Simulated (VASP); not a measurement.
A run of VASP 6.6.1:

The input INCAR:

```
PREC = Accurate
ENCUT = 520
EDIFF = 1E-7
ISMEAR = 0
SIGMA = 0.02
LREAL = F
LASPH = T
NELM = 100
ALGO = Normal
ISIF = 2
LWAVE = F
LCHARG = T
GGA = PE
LELF = T
LVHAR = T
NBANDS = 36
```

The input KPOINTS:

```
Automatic mesh
0
Gamma
  9 9 4
```

POSCAR

```
ZnO
1.0
    3.2656046990      0.0000000000      0.0000000000
   -1.6328023495      2.8280966281      0.0000000000
    0.0000000000      0.0000000000      7.9985354095
Zn O
3 3
Direct
    0.0000000000      0.0000000000     -0.0000043730
    0.3333333333      0.6666666667      0.3333289604
    0.6666666667      0.3333333333      0.6666622937
    0.0000000000      0.0000000000      0.2500043730
    0.3333333333      0.6666666667      0.5833377063
    0.6666666667      0.3333333333      0.9166710396
```

Potentials or basis: VASP PAW PBE potentials, release 64 (Zn, O).

Launch:

```bash
$ cat potpaw_PBE.64/Zn/POTCAR potpaw_PBE.64/O/POTCAR > POTCAR
$ mpirun -np 1 vasp_std > vasp.out
```

Hardware: 1 thread of AMD EPYC 7R43 64-Core Processor (Zen 3) (shared host).

Problem. How long does it take, and how much memory?

Solution. Wall time 2.3 min on 1 thread of AMD EPYC 7R43 64-Core Processor (Zen 3) (shared host), peak memory 0.19 GiB. Counts: scf iterations 18, k points 43.
